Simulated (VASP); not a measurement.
# Sn3Se in VASP: a series of runs

The runs below take Sn3Se through single point, with PBE.

All numbers are computed with VASP 6.6.1; they aren't measurements. Logs are shortened: lines on timing, memory, paths and dates and some standing lists are left out, and cuts for length are marked.

## (1) The cell of the first run

It takes space group Pm-3m (No. 221, cubic). The conventional cell has a = 4.678 Å, b = 4.678 Å, c = 4.678 Å, α = 90.00°, β = 90.00°, γ = 90.00°. Sn (site symmetry 4/mmm) has 8 Sn at 3.31 Å and 4 Se at 3.31 Å within 4.4 Å. Within 4.4 Å of Se (site symmetry m-3m) lie 12 Sn at 3.31 Å.

## (2) Single point, PBE

Input file INCAR:

```
PREC = Accurate ; ENCUT = 520
EDIFF = 1E-6 ; ISMEAR = -1
SIGMA = 0.05 ; LREAL = False
LASPH = True ; NELM = 60
ALGO = Normal ; ISIF = 2
LWAVE = False ; LCHARG = False
GGA = PE ; NBANDS = 32
```

Input file KPOINTS:

```
regular mesh
0
Gamma
  6 6 6
```

Input file POSCAR:

```
Sn3Se
1.0
    4.6777916979      0.0000000000      0.0000000000
    0.0000000000      4.6777916979      0.0000000000
    0.0000000000      0.0000000000      4.6777916979
Sn Se
3 1
Direct
    0.5000000000      0.5000000000      0.0000000000
    0.5000000000      0.0000000000      0.5000000000
    0.0000000000      0.5000000000      0.5000000000
    0.0000000000      0.0000000000      0.0000000000
```

Potentials or basis: VASP PAW PBE potentials, release 64 (Sn_d, Se).

Command:

```sh
$ cat potpaw_PBE.64/Sn_d/POTCAR potpaw_PBE.64/Se/POTCAR > POTCAR
$ mpirun -np 1 vasp_std > vasp.out
```

OUTCAR:

```text
PREC = Accurate
   ENCUT = 520
   EDIFF = 1E-6
   ISMEAR = -1
   LREAL = False
   LASPH = True
   NELM = 60
   ISIF = 2
   GGA = PE

 ion  position               nearest neighbor table
   1  0.500  0.500  0.000-   2 3.31   3 3.31   2 3.31   3 3.31   2 3.31   2 3.31   3 3.31   3 3.31

   2  0.500  0.000  0.500-   1 3.31   3 3.31   1 3.31   1 3.31   3 3.31   1 3.31   3 3.31   3 3.31

   3  0.000  0.500  0.500-   1 3.31   2 3.31   1 3.31   2 3.31   1 3.31   2 3.31   1 3.31   2 3.31

   4  0.000  0.000  0.000-

  LATTYP: Found a simple cubic cell.
 ALAT       =     4.6777916979

  Lattice vectors:

 A1 = (   4.6777916979,   0.0000000000,   0.0000000000)
 A2 = (   0.0000000000,   4.6777916979,   0.0000000000)
 A3 = (   0.0000000000,   0.0000000000,   4.6777916979)

Analysis of symmetry for initial positions (statically):
=====================================================================
 Subroutine PRICEL returns:
 Original cell was already a primitive cell.

 Routine SETGRP: Setting up the symmetry group for a
 simple cubic supercell.

 Subroutine GETGRP returns: Found 48 space group operations
 (whereof 48 operations were pure point group operations)
 out of a pool of 48 trial point group operations.

The static configuration has the point symmetry O_h .

Analysis of symmetry for dynamics (positions and initial velocities):
=====================================================================
 Subroutine PRICEL returns:
 Original cell was already a primitive cell.

 Routine SETGRP: Setting up the symmetry group for a
 simple cubic supercell.

 Subroutine GETGRP returns: Found 48 space group operations
 (whereof 48 operations were pure point group operations)
 out of a pool of 48 trial point group operations.

The dynamic configuration has the point symmetry O_h .

 Subroutine INISYM returns: Found 48 space group operations
 (whereof 48 operations are pure point group operations),
 and found     1 'primitive' translations

----------------------------------------------------------------------------------------

                                     Primitive cell

  volume of cell :     102.3582

  direct lattice vectors                    reciprocal lattice vectors
     4.677791698  0.000000000  0.000000000     0.213776086  0.000000000  0.000000000
     0.000000000  4.677791698  0.000000000     0.000000000  0.213776086  0.000000000
     0.000000000  0.000000000  4.677791698     0.000000000  0.000000000  0.213776086

  length of vectors
     4.677791698  4.677791698  4.677791698     0.213776086  0.213776086  0.213776086

  position of ions in fractional coordinates (direct lattice)
     0.500000000  0.500000000  0.000000000
     0.500000000  0.000000000  0.500000000
     0.000000000  0.500000000  0.500000000
     0.000000000  0.000000000  0.000000000

  ion indices of the primitive-cell ions
   primitive index   ion index
                 1           1
                 2           2
                 3           3
                 4           4

----------------------------------------------------------------------------------------

 KPOINTS: regular mesh

Automatic generation of k-mesh.
 Grid dimensions read from file:
 generate k-points for:    6    6    6

 Generating k-lattice:

  Cartesian coordinates                     Fractional coordinates (reciprocal lattice)
     0.035629348  0.000000000  0.000000000     0.166666667  0.000000000  0.000000000
     0.000000000  0.035629348  0.000000000     0.000000000  0.166666667  0.000000000
     0.000000000  0.000000000  0.035629348     0.000000000  0.000000000  0.166666667

  Length of vectors
     0.035629348  0.035629348  0.035629348

  Shift w.r.t. Gamma in fractional coordinates (k-lattice)
     0.000000000  0.000000000  0.000000000

 Subroutine IBZKPT returns following result:
 ===========================================

 Found     20 irreducible k-points:

 Following reciprocal coordinates:
            Coordinates               Weight
  0.000000  0.000000  0.000000      1.000000
  0.166667  0.000000  0.000000      6.000000
  0.333333  0.000000  0.000000      6.000000
  0.500000  0.000000  0.000000      3.000000
  0.166667  0.166667  0.000000     12.000000
  0.333333  0.166667  0.000000     24.000000
[... 12 lines left out ...]
  0.500000  0.500000  0.333333      6.000000
  0.500000  0.500000  0.500000      1.000000
   k-points           NKPTS =     20   k-points in BZ     NKDIM =     20   number of bands    NBANDS=     32
   number of dos      NEDOS =    301   number of ions     NIONS =      4
   total plane-waves  NPLWV =  46656
   dimension x,y,z NGX =    36 NGY =   36 NGZ =   36
   dimension x,y,z NGXF=    72 NGYF=   72 NGZF=   72
   ions per type =               3   1
   NGX,Y,Z   is equivalent  to a cutoff of  12.79, 12.79, 12.79 a.u.
   NGXF,Y,Z  is equivalent  to a cutoff of  25.59, 25.59, 25.59 a.u.
 SYSTEM =  unknown system
   PREC   = accura    normal or accurate (medium, high low for compatibility)
   ISTART =      0    job   : 0-new  1-cont  2-samecut
   ICHARG =      2    charge: 1-file 2-atom 10-const
   ISPIN  =      1    spin polarized calculation?
   LNONCOLLINEAR =      F non collinear calculations
   LSORBIT =      F    spin-orbit coupling
   LASPH  =      T    aspherical Exc in radial PAW
   ENCUT  =  520.0 eV  38.22 Ry    6.18 a.u.   8.70  8.70  8.70*2*pi/ulx,y,z
   NELM   =     60;   NELMIN=  2; NELMDL= -5     # of ELM steps
   EDIFF  = 0.1E-05   stopping-criterion for ELM
   LREAL  =      F    real-space projection
   EDIFFG = 0.1E-04   stopping-criterion for IOM
   NSW    =      0    number of steps for IOM
   IBRION =     -1    ionic relax: 0-MD 1-quasi-New 2-CG
   NFREE  =      0    steps in history (QN), initial steepest desc. (CG)
   ISIF   =      2    stress and relaxation
   ISYM   =      2    0-nonsym 1-usesym 2-fastsym
   POTIM  = 0.5000    time-step for ionic-motion
   TEBEG  =    0.0;   TEEND  =   0.0 temperature during run
   PSTRESS=    0.0 pullay stress
   NELECT =      48.0000    total number of electrons
   NUPDOWN=      -1.0000    fix difference up-down
   EMIN   =  10.00;   EMAX   =-10.00  energy-range for DOS
   EFERMI =   0.00;   METHOD = LEGACY
   ISMEAR =    -1;   SIGMA  =   0.05  broadening in eV -4-tet -1-fermi 0-gaus
   EFERMI_NEDOS =   21; number of points for ismear=-14 and -15
   IALGO  =     38    algorithm
   IMIX   =      4    mixing-type and parameters
     AMIX     =   0.40;   BMIX     =  1.00
     AMIX_MAG =   1.60;   BMIX_MAG =  1.00
  volume/ion in A,a.u.               =      25.59       172.69
  Fermi-wavevector in a.u.,A,eV,Ry     =   1.271885  2.403513 22.010013  1.617690
  Thomas-Fermi vector in A             =   2.404793
   LORBIT       =      0    0 simple, 1 ext, 2 COOP (PROOUT), +10 PAW based schemes
   GGA     = PE    functional components
   LHFCALC =     F    Hartree Fock is set to
   AEXX    =    0.0000 exact exchange contribution
   IVDW    =     0    specifies the selected vdW correction
   LEPSILON=     F    determine dielectric tensor
   LRPA    =     F    only Hartree local field effects (RPA)
 non-spin polarized calculation
  energy-cutoff  :      520.00
  volume of cell :      102.36
 maximum number of plane-waves:      2800
 NGX is ok and might be reduce to    36
   NGX = 17   NGY = 17   NGZ = 17

 number of electron      47.9999952 magnetization

 Free energy of the ion-electron system (eV)
  ---------------------------------------------------
  ext. energy  EPLUGINS =         0.00000000
  ---------------------------------------------------
  free energy    TOTEN  =       -14.81552387 eV

  energy without entropy =      -14.79496647  energy(sigma->0) =      -14.80524517

 E-fermi :   7.7120     XC(G=0): -10.3620

 val. band max:        7.6704465366   @ k =   0.0000   0.0000   0.0000
 cond. band min:       7.7270804130   @ k =   0.1667   0.1667   0.1667
 fundamental gap:      0.0566338763
 Fermi energy:         7.7120338006

 k-point     1 :       0.0000    0.0000    0.0000
  band No.  band energies     occupation
      1     -14.1002      2.00000
      2     -14.1002      2.00000
      3     -14.1002      2.00000
      4     -14.0703      2.00000
      5     -14.0703      2.00000
      6     -14.0450      2.00000
[... 24 lines left out ...]
     31      13.2610      0.00000
     32      13.4084      0.00000

 k-point     2 :       0.1667    0.0000    0.0000
  band No.  band energies     occupation
      1     -14.0970      2.00000
      2     -14.0845      2.00000
      3     -14.0845      2.00000
      4     -14.0691      2.00000
      5     -14.0610      2.00000
      6     -14.0341      2.00000
[... 24 lines left out ...]
     31      13.5581      0.00000
     32      13.6759      0.00000

 k-point     3 :       0.3333    0.0000    0.0000
  band No.  band energies     occupation
      1     -14.0899      2.00000
      2     -14.0669      2.00000
      3     -14.0446      2.00000
      4     -14.0446      2.00000
      5     -14.0376      2.00000
      6     -14.0065      2.00000
[... 24 lines left out ...]
     31      12.5148      0.00000
     32      13.8440      0.00000

 k-point     4 :       0.5000    0.0000    0.0000
  band No.  band energies     occupation
      1     -14.0859      2.00000
      2     -14.0658      2.00000
      3     -14.0196      2.00000
      4     -14.0186      2.00000
      5     -14.0186      2.00000
      6     -14.0035      2.00000
[... 24 lines left out ...]
     31      11.8609      0.00000
     32      14.4872      0.00000

 k-point     5 :       0.1667    0.1667    0.0000
  band No.  band energies     occupation
      1     -14.0859      2.00000
      2     -14.0798      2.00000
      3     -14.0766      2.00000
      4     -14.0640      2.00000
      5     -14.0495      2.00000
      6     -14.0232      2.00000
[... 444 lines left out ...]
     31      13.5715      0.00000
     32      14.8455      0.00000

 k-point    18 :       0.5000    0.3333    0.3333
  band No.  band energies     occupation
      1     -14.0684      2.00000
      2     -14.0653      2.00000
      3     -14.0581      2.00000
      4     -14.0420      2.00000
      5     -14.0285      2.00000
      6     -14.0106      2.00000
[... 24 lines left out ...]
     31      13.2278      0.00000
     32      15.9450      0.00000

 k-point    19 :       0.5000    0.5000    0.3333
  band No.  band energies     occupation
      1     -14.0749      2.00000
      2     -14.0620      2.00000
      3     -14.0620      2.00000
      4     -14.0544      2.00000
      5     -14.0178      2.00000
      6     -14.0163      2.00000
[... 24 lines left out ...]
     31      13.8916      0.00000
     32      15.5321      0.00000

 k-point    20 :       0.5000    0.5000    0.5000
  band No.  band energies     occupation
      1     -14.0824      2.00000
      2     -14.0646      2.00000
      3     -14.0646      2.00000
      4     -14.0646      2.00000
      5     -14.0238      2.00000
      6     -14.0238      2.00000
[... 24 lines left out ...]
     31      14.1150      0.00000
     32      14.8803      0.00000

------------------------ aborting loop because EDIFF is reached ----------------------------------------

  FORCE on cell =-STRESS in cart. coord.  units (eV):
  Direction    XX          YY          ZZ          XY          YZ          ZX
  --------------------------------------------------------------------------------------
  -------------------------------------------------------------------------------------
  Total        1.5310290      1.5310290      1.5310290     -0.0000000     -0.0000000      0.0000000
  in kB       23.9646656     23.9646656     23.9646656     -0.0000000     -0.0000000      0.0000000
  external PRESSURE =      23.9646656 kB  Pullay stress =       0.0000000 kB

 VOLUME and BASIS-vectors are now :
 -----------------------------------------------------------------------------
  energy-cutoff  :      520.00
  volume of cell :      102.36
      direct lattice vectors                 reciprocal lattice vectors
     4.677791698  0.000000000  0.000000000     0.213776086  0.000000000  0.000000000
     0.000000000  4.677791698  0.000000000     0.000000000  0.213776086  0.000000000
     0.000000000  0.000000000  4.677791698     0.000000000  0.000000000  0.213776086

 POSITION                                       TOTAL-FORCE (eV/Angst)
 -----------------------------------------------------------------------------------
      2.33890      2.33890      0.00000         0.000000      0.000000      0.000000
      2.33890      0.00000      2.33890         0.000000      0.000000      0.000000
      0.00000      2.33890      2.33890         0.000000      0.000000      0.000000
      0.00000      0.00000      0.00000         0.000000      0.000000      0.000000
 -----------------------------------------------------------------------------------
    total drift:                                0.000000      0.000000      0.000000

  FREE ENERGIE OF THE ION-ELECTRON SYSTEM (eV)
  ---------------------------------------------------
  free  energy   TOTEN  =       -14.8155238713 eV

  energy  without entropy=      -14.7949664728  energy(sigma->0) =      -14.80524517
```

It took 68 s on 1 thread of Intel Xeon 8259CL, shared host; peak memory 0.23 GiB.

Results:

* Free energy: -14.8155 eV
* Pressure: 2.4 GPa
* Band gap on the k mesh: zero (bands 24 and 25 overlap by 2.43 eV)

Caveat: spin-orbit coupling is left out, which moves the levels of the heavy elements.

(Part 1 of 2 ends here.)

The gap in the log of VASP goes by the Fermi energy; the results here count the filled bands.